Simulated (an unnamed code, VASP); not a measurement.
# Two plane-wave programs on ZnB6

```
Zn B
1.0
     4.19658   -0.00062   -0.00532
     0.00026    4.22108    0.00010
    -0.00535   -0.00008    4.19665
Zn B
1 6
Direct
  0.99999 0.35554 0.00000
  0.79432 0.44219 0.50021
  0.20569 0.44217 0.49979
  0.50021 0.44218 0.79431
  0.49979 0.44218 0.20569
  0.49999 0.13497 0.50000
  0.50001 0.74077 0.50000
```

Change from the starting cell: cell x1, atoms moved at random (sigma 0.1 Å) and cell strained at random (1.5 %), then relaxed without symmetry.

Alike in both runs: functional PBE; k mesh 6 × 6 × 6; occupations gaussian, width 0.1 eV; no spin polarisation.

The unnamed code relaxed the structure, and its values are those at the end. VASP's run is a single point on that final structure, the one shown.

```csv
,VASP,unnamed code
version,VASP 6.6.1,unnamed code
potentials or method,"VASP PAW PBE potentials, release 64 (Zn, B)","scalar-relativistic, plane waves, PAW"
plane-wave cutoff (eV),500,420
valence electrons in the cell,30,30
```

|  | VASP | unnamed code | unnamed code less VASP |
| --- | --- | --- | --- |
| gap on the k mesh at the Fermi level (eV) | none | none | - |
| pressure (GPa) | 0.2 | 0.0 | -0.16 |
| rms of the force components (eV/Å) | 0.007 | 0.001 | -0.0059 |

A gap of «none» marks a metal or a gap that the smearing closes.

How long it took:

- unnamed code: 221 s of wall time on 1 thread of an Intel Xeon 6975P-C (Granite Rapids), started by `dft run input.yaml --threads 1 --pin off --max-ram 2048MiB --backend cpu --events-out ev --progress --plain --runs-dir out`.

Each run was timed once on a shared host, so it is rough. The unnamed code's time covers its whole relaxation, of 21 steps. The unnamed code was a development build. These times show the scale of the cost.
